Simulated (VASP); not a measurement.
A run of VASP 6.6.1 is set up as follows.

INCAR

```
SYSTEM = Te
ALGO = Normal
EDIFF = 1E-6
EDIFFG = -0.005
ENCUT = 600
GGA = PE
GGA_COMPAT = .FALSE.
IBRION = 2
ISIF = 3
ISMEAR = -1
LASPH = .TRUE.
LCHARG = .FALSE.
LNONCOLLINEAR = .TRUE.
LORBIT = 11
LORBMOM = .TRUE.
LREAL = .FALSE.
LSORBIT = .TRUE.
LWAVE = .FALSE.
MAGMOM = 0 0 0
NELM = 150
NSW = 60
PREC = Accurate
SIGMA = 0.05
```

KPOINTS

```
k-points
0
G
  15 15 15
  0 0 0
```

Contents of POSCAR:

```
Te
1.0
   -1.9354383203      1.9354383203      1.9354383203
    1.9354383203     -1.9354383203      1.9354383203
    1.9354383203      1.9354383203     -1.9354383203
Te
1
Direct
    0.0000000000      0.0000000000      0.0000000000
```

Potentials or basis: VASP PAW PBE potentials, release 64 (Te).

Command:

```sh
$ cat potpaw_PBE.64/Te/POTCAR > POTCAR
$ mpirun -np 1 vasp_ncl > vasp.out
```

(1) Predict the net moment.

(2) Estimate the relaxed volume.

(3) Estimate the relaxed cell.

(4) Estimate the space group after relaxing (to 0.1 Å).

Results:

(1) 0.00 μB per cell.

(2) 28.84 Å³/atom.

(3) a = 3.346 Å, b = 3.346 Å, c = 3.346 Å, α = 109.47°, β = 109.47°, γ = 109.47°.

(4) Im-3m (No. 229).

The PBE cell relaxation with spin-orbit coupling behind this took 4.9 min of wall time on one MPI rank of Intel Xeon 8259CL. The host was shared with other jobs, which can slow a run.
